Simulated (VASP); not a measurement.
Runs of VASP 6.6.1 on SbAu2. The structure is that of space group Pn-3m (No. 224), or close to it. The cells are those of the table. 

| task | cell | k mesh | cutoff (eV) | gap on the mesh (eV) | pressure (GPa) |
| --- | --- | --- | --- | --- | --- |
| single point | a = 5.268 Å, 6 atoms | 4 × 4 × 4 | 520 | none | 41.3 |
| relaxation of cell and atoms | relaxed from a = 5.268 Å, 6 atoms | 4 × 4 × 4 | 600 | none | 0.0 |
| single point | a = 5.998 Å, 6 atoms | 6 × 6 × 6 | 520 | none | -0.1 |
| single point | a = 5.985 Å, 6 atoms | 4 × 4 × 4 | 520 | none | (a) |

Alike in all rows: level PBE; potentials or basis VASP PAW PBE potentials, release 64 (Sb, Au); no spin polarisation; smearing gaussian 0.1 eV.

Estimate the missing entries.

(a) 0.1.

Caveats: spin-orbit coupling is left out, which moves the levels of the heavy elements; the cell stands under pressure (at least some runs).

A k mesh can miss the band edges, and the runs leave out spin-orbit coupling on Au, Sb.

A gap of «none» marks levels without a gap at the run's occupations.

Wall times with 6 atoms in the input: PBE single point (3 runs), 23 to 78 s each; PBE cell relaxation, 1.9 min. They ran on one MPI rank of AMD EPYC 9R45 (Zen 5). Launch command: `mpirun -np 1 vasp_std > vasp.out`. The times give a sense of scale, and aren't a controlled comparison. The hosts were shared, so the times are rough.
